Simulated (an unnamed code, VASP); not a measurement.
**FeCo: VASP beside the unnamed code**

```
Fe Co
1.0
     2.85700    0.00000    0.00000
     0.00000    2.85700    0.00000
     0.00000    0.00000    2.85700
Fe Co
1 1
Direct
  0.50000 0.50000 0.50000
  0.00000 0.00000 0.00000
```

Alike in both runs: task single point; functional PBE; k mesh 6 × 6 × 6; occupations gaussian, width 0.1 eV; collinear spin.

|  | VASP | unnamed code |
| --- | --- | --- |
| version | VASP 6.6.1 | unnamed code |
| potentials or method | VASP PAW PBE potentials, release 64 (Fe, Co) | scalar-relativistic, plane waves, PAW |
| plane-wave cutoff (eV) | 600 | 420 |
| valence electrons in the cell | 17 | 33 |

```tsv
	VASP	unnamed code	unnamed code less VASP
gap on the k mesh at the Fermi level (eV)	none	none	-
pressure (GPa)	-1.6	-1.0	+0.60
net moment per atom (μB)	2.36	2.36	+0.003
size of the moment on the site where the two differ most (μB)	1.84	1.90	+0.060
```

Site moments also hang on the region over which each program counts them. A gap of «none» marks a metal or a gap that the smearing closes. VASP's potentials hold 17 valence electrons a cell and the unnamed code's 33, so a difference there can come from the potentials and not from the codes.

The k mesh is coarse, so the values compare programs but aren't converged.

Time and hardware:

- unnamed code: 0.9 s of wall time on 2 threads of an Intel Xeon 6975P-C (Granite Rapids), started by `dft run input.yaml --threads 2 --pin off --max-ram 5120MiB --backend cpu --events-out ev --progress --plain --runs-dir out`.

Each run was timed once on a shared host, so it is rough. A run may also have computed things that aren't shown. The unnamed code was a development build. These times show the scale of the cost.
